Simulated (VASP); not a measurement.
# Na2Bi (P-3m1) in VASP: single point with PBE

Aim: the single point of Na2Bi with PBE.

Program: VASP 6.6.1. These are calculated values, not measurements. Logs are shortened: lines on timing, memory, paths and dates and some standing lists are left out, and cuts for length are marked.

### 1 The cell of the first run

The structure is trigonal, space group P-3m1 (No. 164). Conventional cell: a = 5.333 Å, b = 5.333 Å, c = 3.551 Å, α = 90.00°, β = 90.00°, γ = 120.00°. Within 4.3 Å of Na (site symmetry 3m) lie 8 Na at 3.29 to 3.89 Å and 6 Bi at 3.30 to 3.88 Å. Within 4.3 Å of Bi (site symmetry -3m) lie 12 Na at 3.30 to 3.88 Å and 2 Bi at 3.55 Å.

### 2 Single point, PBE

INCAR reads:

```
ALGO = Normal
EDIFF = 1E-6
ENCUT = 500
GGA = PE
GGA_COMPAT = F
ISIF = 2
ISMEAR = 0
LASPH = T
LCHARG = F
LREAL = F
LWAVE = F
NBANDS = 22
NELM = 120
PREC = Accurate
SIGMA = 0.1
```

KPOINTS reads:

```
k-points
0
Gamma
  12 12 14
```

POSCAR reads:

```
Na2Bi
1.0
    5.3325554748      0.0000000000      0.0000000000
   -2.6662777374      4.6181285083      0.0000000000
    0.0000000000      0.0000000000      3.5513392812
Na Bi
2 1
Direct
    0.3333333333      0.6666666667      0.8349653334
    0.6666666667      0.3333333333      0.1650346666
    0.0000000000      0.0000000000      0.5000000000
```

Potentials or basis: VASP PAW PBE potentials, release 64 (Na_pv, Bi_d).

Command:

```bash
cat potpaw_PBE.64/Na_pv/POTCAR potpaw_PBE.64/Bi_d/POTCAR > POTCAR
mpirun -np 1 vasp_std > vasp.out
```

OUTCAR:

```text
EDIFF = 1E-6
   ENCUT = 500
   GGA = PE
   ISIF = 2
   ISMEAR = 0
   LASPH = T
   LREAL = F
   NELM = 120
   PREC = Accurate

 ion  position               nearest neighbor table
   1  0.333  0.667  0.835-   3 3.30   3 3.30   3 3.30
   2  0.667  0.333  0.165-   3 3.30   3 3.30   3 3.30
   3  0.000  0.000  0.500-   1 3.30   2 3.30   2 3.30   1 3.30   2 3.30   1 3.30

  LATTYP: Found a hexagonal cell.
 ALAT       =     5.3325554748
 C/A-ratio  =     0.6659732464

  Lattice vectors:

 A1 = (   5.3325554748,   0.0000000000,   0.0000000000)
 A2 = (  -2.6662777374,   4.6181285083,   0.0000000000)
 A3 = (   0.0000000000,   0.0000000000,   3.5513392812)

Analysis of symmetry for initial positions (statically):
=====================================================================
 Subroutine PRICEL returns:
 Original cell was already a primitive cell.

 Routine SETGRP: Setting up the symmetry group for a
 hexagonal supercell.

 Subroutine GETGRP returns: Found 12 space group operations
 (whereof 12 operations were pure point group operations)
 out of a pool of 24 trial point group operations.

The static configuration has the point symmetry D_3d.

Analysis of symmetry for dynamics (positions and initial velocities):
=====================================================================
 Subroutine PRICEL returns:
 Original cell was already a primitive cell.

 Routine SETGRP: Setting up the symmetry group for a
 hexagonal supercell.

 Subroutine GETGRP returns: Found 12 space group operations
 (whereof 12 operations were pure point group operations)
 out of a pool of 24 trial point group operations.

The dynamic configuration has the point symmetry D_3d.

 Subroutine INISYM returns: Found 12 space group operations
 (whereof 12 operations are pure point group operations),
 and found     1 'primitive' translations

----------------------------------------------------------------------------------------

                                     Primitive cell

  volume of cell :      87.4568

  direct lattice vectors                    reciprocal lattice vectors
     5.332555475  0.000000000  0.000000000     0.187527351  0.108268966  0.000000000
    -2.666277737  4.618128508  0.000000000     0.000000000  0.216537933  0.000000000
     0.000000000  0.000000000  3.551339281     0.000000000  0.000000000  0.281583910

  length of vectors
     5.332555475  5.332555475  3.551339281     0.216537933  0.216537933  0.281583910

  position of ions in fractional coordinates (direct lattice)
     0.333333333  0.666666667  0.834965333
     0.666666667  0.333333333  0.165034667
     0.000000000  0.000000000  0.500000000

  ion indices of the primitive-cell ions
   primitive index   ion index
                 1           1
                 2           2
                 3           3

----------------------------------------------------------------------------------------

 KPOINTS: k-points

Automatic generation of k-mesh.
 Grid dimensions read from file:
 generate k-points for:   12   12   14

 Generating k-lattice:

  Cartesian coordinates                     Fractional coordinates (reciprocal lattice)
     0.015627279  0.009022414  0.000000000     0.083333333  0.000000000  0.000000000
     0.000000000  0.018044828  0.000000000     0.000000000  0.083333333  0.000000000
     0.000000000  0.000000000  0.020113136     0.000000000  0.000000000  0.071428571

  Length of vectors
     0.018044828  0.018044828  0.020113136

  Shift w.r.t. Gamma in fractional coordinates (k-lattice)
     0.000000000  0.000000000  0.000000000

 Subroutine IBZKPT returns following result:
 ===========================================

 Found    224 irreducible k-points:

 Following reciprocal coordinates:
            Coordinates               Weight
  0.000000  0.000000  0.000000      1.000000
  0.083333 -0.000000  0.000000      6.000000
  0.166667 -0.000000  0.000000      6.000000
  0.250000 -0.000000  0.000000      6.000000
  0.333333 -0.000000  0.000000      6.000000
  0.416667 -0.000000  0.000000      6.000000
[... 16 lines left out ...]
  0.166667 -0.000000  0.071429      6.000000
  0.000000  0.166667  0.071429      6.000000
 [... further k-points ...]
   k-points           NKPTS =    224   k-points in BZ     NKDIM =    224   number of bands    NBANDS=     22
   number of dos      NEDOS =    301   number of ions     NIONS =      3
   total plane-waves  NPLWV =  44800
   dimension x,y,z NGX =    40 NGY =   40 NGZ =   28
   dimension x,y,z NGXF=    80 NGYF=   80 NGZF=   56
   ions per type =               2   1
   NGX,Y,Z   is equivalent  to a cutoff of  12.47, 12.47, 13.11 a.u.
   NGXF,Y,Z  is equivalent  to a cutoff of  24.94, 24.94, 26.21 a.u.
 SYSTEM =  unknown system
   PREC   = accura    normal or accurate (medium, high low for compatibility)
   ISTART =      0    job   : 0-new  1-cont  2-samecut
   ICHARG =      2    charge: 1-file 2-atom 10-const
   ISPIN  =      1    spin polarized calculation?
   LNONCOLLINEAR =      F non collinear calculations
   LSORBIT =      F    spin-orbit coupling
   LASPH  =      T    aspherical Exc in radial PAW
   ENCUT  =  500.0 eV  36.75 Ry    6.06 a.u.   9.72  9.72  6.47*2*pi/ulx,y,z
   NELM   =    120;   NELMIN=  2; NELMDL= -5     # of ELM steps
   EDIFF  = 0.1E-05   stopping-criterion for ELM
   LREAL  =      F    real-space projection
   EDIFFG = 0.1E-04   stopping-criterion for IOM
   NSW    =      0    number of steps for IOM
   IBRION =     -1    ionic relax: 0-MD 1-quasi-New 2-CG
   NFREE  =      0    steps in history (QN), initial steepest desc. (CG)
   ISIF   =      2    stress and relaxation
   ISYM   =      2    0-nonsym 1-usesym 2-fastsym
   POTIM  = 0.5000    time-step for ionic-motion
   TEBEG  =    0.0;   TEEND  =   0.0 temperature during run
   PSTRESS=    0.0 pullay stress
   NELECT =      29.0000    total number of electrons
   NUPDOWN=      -1.0000    fix difference up-down
   EMIN   =  10.00;   EMAX   =-10.00  energy-range for DOS
   EFERMI =   0.00;   METHOD = LEGACY
   ISMEAR =     0;   SIGMA  =   0.10  broadening in eV -4-tet -1-fermi 0-gaus
   EFERMI_NEDOS =   21; number of points for ismear=-14 and -15
   IALGO  =     38    algorithm
   IMIX   =      4    mixing-type and parameters
     AMIX     =   0.40;   BMIX     =  1.00
     AMIX_MAG =   1.60;   BMIX_MAG =  1.00
  volume/ion in A,a.u.               =      29.15       196.73
  Fermi-wavevector in a.u.,A,eV,Ry     =   1.133121  2.141288 17.469382  1.283963
  Thomas-Fermi vector in A             =   2.269823
   LORBIT       =      0    0 simple, 1 ext, 2 COOP (PROOUT), +10 PAW based schemes
   GGA     = PE    functional components
   LHFCALC =     F    Hartree Fock is set to
   AEXX    =    0.0000 exact exchange contribution
   IVDW    =     0    specifies the selected vdW correction
   LEPSILON=     F    determine dielectric tensor
   LRPA    =     F    only Hartree local field effects (RPA)
 non-spin polarized calculation
 Gauss-broadening in eV      SIGMA  =   0.10
  energy-cutoff  :      500.00
  volume of cell :       87.46
 maximum number of plane-waves:      2257
 NGX is ok and might be reduce to    40

 number of electron      28.9999995 magnetization

 Free energy of the ion-electron system (eV)
  ---------------------------------------------------
  ext. energy  EPLUGINS =         0.00000000
  ---------------------------------------------------
  free energy    TOTEN  =        -7.47784891 eV

  energy without entropy =       -7.47055949  energy(sigma->0) =       -7.47420420

 E-fermi :   3.1220     XC(G=0):  -8.2719

 val. band max:        3.1156227594   @ k =   0.3333   0.0833   0.2143
 cond. band min:       3.1277373170   @ k =   0.4167  -0.0000   0.5000
 fundamental gap:      0.0121145576
 Fermi energy:         3.1219861469

 k-point     1 :       0.0000    0.0000    0.0000
  band No.  band energies     occupation
      1     -21.4868      2.00000
      2     -21.4868      2.00000
      3     -21.4636      2.00000
      4     -21.4544      2.00000
      5     -21.4450      2.00000
      6     -21.4450      2.00000
[... 14 lines left out ...]
     21      14.2308      0.00000
     22      14.2308      0.00000

 k-point     2 :       0.0833   -0.0000    0.0000
  band No.  band energies     occupation
      1     -21.4870      2.00000
      2     -21.4863      2.00000
      3     -21.4637      2.00000
      4     -21.4544      2.00000
      5     -21.4453      2.00000
      6     -21.4447      2.00000
[... 14 lines left out ...]
     21      13.9335      0.00000
     22      14.1210      0.00000

 k-point     3 :       0.1667   -0.0000    0.0000
  band No.  band energies     occupation
      1     -21.4876      2.00000
      2     -21.4851      2.00000
      3     -21.4640      2.00000
      4     -21.4545      2.00000
      5     -21.4463      2.00000
      6     -21.4440      2.00000
[... 14 lines left out ...]
     21      13.2932      0.00000
     22      13.8249      0.00000

 k-point     4 :       0.2500   -0.0000    0.0000
  band No.  band energies     occupation
      1     -21.4885      2.00000
      2     -21.4835      2.00000
      3     -21.4646      2.00000
      4     -21.4545      2.00000
      5     -21.4474      2.00000
      6     -21.4431      2.00000
[... 14 lines left out ...]
     21      12.5431      0.00000
     22      13.2099      0.00000

 k-point     5 :       0.3333   -0.0000    0.0000
  band No.  band energies     occupation
      1     -21.4893      2.00000
      2     -21.4820      2.00000
      3     -21.4654      2.00000
      4     -21.4545      2.00000
      5     -21.4481      2.00000
      6     -21.4423      2.00000
[... 417 lines left out ...]
 k-point    22 :       0.0000    0.0833    0.0714
  band No.  band energies     occupation
      1     -21.4867      2.00000
      2     -21.4858      2.00000
      3     -21.4651      2.00000
      4     -21.4562      2.00000
      5     -21.4454      2.00000
      6     -21.4447      2.00000
[... 14 lines left out ...]
     21      13.0364      0.00000
     22      13.3304      0.00000

 k-point    23 :       0.1667   -0.0000    0.0714
  band No.  band energies     occupation
      1     -21.4871      2.00000
      2     -21.4849      2.00000
      3     -21.4652      2.00000
      4     -21.4564      2.00000
      5     -21.4461      2.00000
      6     -21.4443      2.00000
[... 14 lines left out ...]
     21      12.3829      0.00000
     22      13.0936      0.00000

 k-point    24 :       0.0000    0.1667    0.0714
  band No.  band energies     occupation
      1     -21.4874      2.00000
      2     -21.4848      2.00000
      3     -21.4654      2.00000
      4     -21.4562      2.00000
      5     -21.4463      2.00000
      6     -21.4440      2.00000
[... 14 lines left out ...]
     21      12.4020      0.00000
     22      13.0687      0.00000

 [... further k-points ...]

------------------------ aborting loop because EDIFF is reached ----------------------------------------

  FORCE on cell =-STRESS in cart. coord.  units (eV):
  Direction    XX          YY          ZZ          XY          YZ          ZX
  --------------------------------------------------------------------------------------
  -------------------------------------------------------------------------------------
  Total       -0.0091386     -0.0091386     -0.0128383      0.0000000      0.0000000     -0.0000000
  in kB       -0.1674166     -0.1674166     -0.2351934      0.0000000      0.0000000     -0.0000000
  external PRESSURE =      -0.1900089 kB  Pullay stress =       0.0000000 kB

 VOLUME and BASIS-vectors are now :
 -----------------------------------------------------------------------------
  energy-cutoff  :      500.00
  volume of cell :       87.46
      direct lattice vectors                 reciprocal lattice vectors
     5.332555475  0.000000000  0.000000000     0.187527351  0.108268966  0.000000000
    -2.666277737  4.618128508  0.000000000     0.000000000  0.216537933  0.000000000
     0.000000000  0.000000000  3.551339281     0.000000000  0.000000000  0.281583910

 POSITION                                       TOTAL-FORCE (eV/Angst)
 -----------------------------------------------------------------------------------
     -0.00000      3.07875      2.96525        -0.000000     -0.000000      0.000803
      2.66628      1.53938      0.58609         0.000000      0.000000     -0.000803
      0.00000      0.00000      1.77567         0.000000      0.000000      0.000000
 -----------------------------------------------------------------------------------
    total drift:                               -0.000000      0.000000      0.000000

  FREE ENERGIE OF THE ION-ELECTRON SYSTEM (eV)
  ---------------------------------------------------
  free  energy   TOTEN  =        -7.4778489134 eV

  energy  without entropy=       -7.4705594871  energy(sigma->0) =       -7.47420420
```

It took 6.1 min on 1 thread of Oxide Virtual Turin-like, shared host; peak memory 0.43 GiB.

Results:

| Item | Value |
| --- | --- |
| Free energy | -7.4778 eV |
| Pressure | 0.0 GPa |
| Band gap on the k mesh | zero (an odd number of electrons rules out a gap without spin polarisation) |

Levels at points of the mesh, in eV from the Fermi level:
```
           k point  band 12  band 13  band 14  band 15  band 16  band 17
(0.00, 0.00, 0.00)   -10.71    -1.11    -1.11    -0.35     2.95     2.95
(0.50, 0.00, 0.00)   -10.53    -3.34    -1.61     0.74     3.43     5.22
(0.00, 0.00, 0.50)    -9.45    -3.32     0.43     0.43     2.32     3.59
(0.50, 0.00, 0.50)    -9.33    -2.84    -1.35    -0.02     1.29     3.41
```

Caveat: spin-orbit coupling is left out, which moves the levels of the heavy elements.
